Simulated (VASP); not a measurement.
Wanted: the native input for a VASP 6.6.1 run.

* Task: relaxation of cell and atoms
* Functional: PBE
* Potentials or basis: VASP PAW PBE potentials, release 64 (Hf_pv, Be, Si)
* Cutoff: 600 eV
* k mesh: 6 × 6 × 4
* Occupations: gaussian, width 0.1 eV
* Spin: no spin polarisation
* Dipole correction: no
* Further INCAR settings: ALGO = Fast; EDIFF = 1e-06; IBRION = 2; EDIFFG = -0.04; NSW = 90; ISIF = 3

The structure of HfBe2Si2 lies in POSCAR:

```
HfBe2Si2
1.0
    3.7601821450      0.0000000000      0.0000000000
   -1.8482866069      3.2880858420      0.0000000000
   -0.4167171984     -0.6434199033      5.6885889944
Hf Be Si
1 2 2
Direct
    0.0000000000      0.0000000000      0.0000000000
    0.5873226261      0.2447965847      0.6933954818
    0.4126773739      0.7552034153      0.3066045182
    0.7473210756      0.4119331520      0.3064623006
    0.2526789244      0.5880668480      0.6935376994
```

The input as run:

INCAR

```
PREC = Accurate
ENCUT = 600
EDIFF = 1E-6
ISMEAR = 0
SIGMA = 0.1
LREAL = F
LASPH = T
NELM = 80
ALGO = Fast
ISIF = 3
LWAVE = F
LCHARG = F
GGA = PE
IBRION = 2
NSW = 90
EDIFFG = -0.04
```

KPOINTS

```
regular mesh
0
Gamma
  6 6 4
```

Potentials or basis: VASP PAW PBE potentials, release 64 (Hf_pv, Be, Si).

Run with:

```console
$ cat potpaw_PBE.64/Hf_pv/POTCAR potpaw_PBE.64/Be/POTCAR potpaw_PBE.64/Si/POTCAR > POTCAR
$ mpirun -np 1 vasp_std > vasp.out
```

Results of the run:

```
Relaxed volume                         : 14.20 Å³/atom
Relaxed cell                           : a = 3.795 Å, b = 3.782 Å, c = 5.755 Å, α = 90.42°, β = 96.42°, γ = 119.84°
Space group after relaxing (to 0.05 Å) : P-1 (No. 2)
Energy gained by relaxing              : 4.9 meV/atom
Ionic steps                            : 19
Pressure after relaxing                : 0.1 GPa
Largest force after relaxing           : 0.039 eV/Å
Band gap on the k mesh                 : zero (band 11 reaches 7.05 eV, above the bottom of band 12 at 5.93 eV)
```

Caveat: spin-orbit coupling is left out, which moves the levels of the heavy elements.

Run time: 23 min on 1 thread of Oxide Virtual Turin-like Processor, on a shared host, peak memory 0.26 GiB.
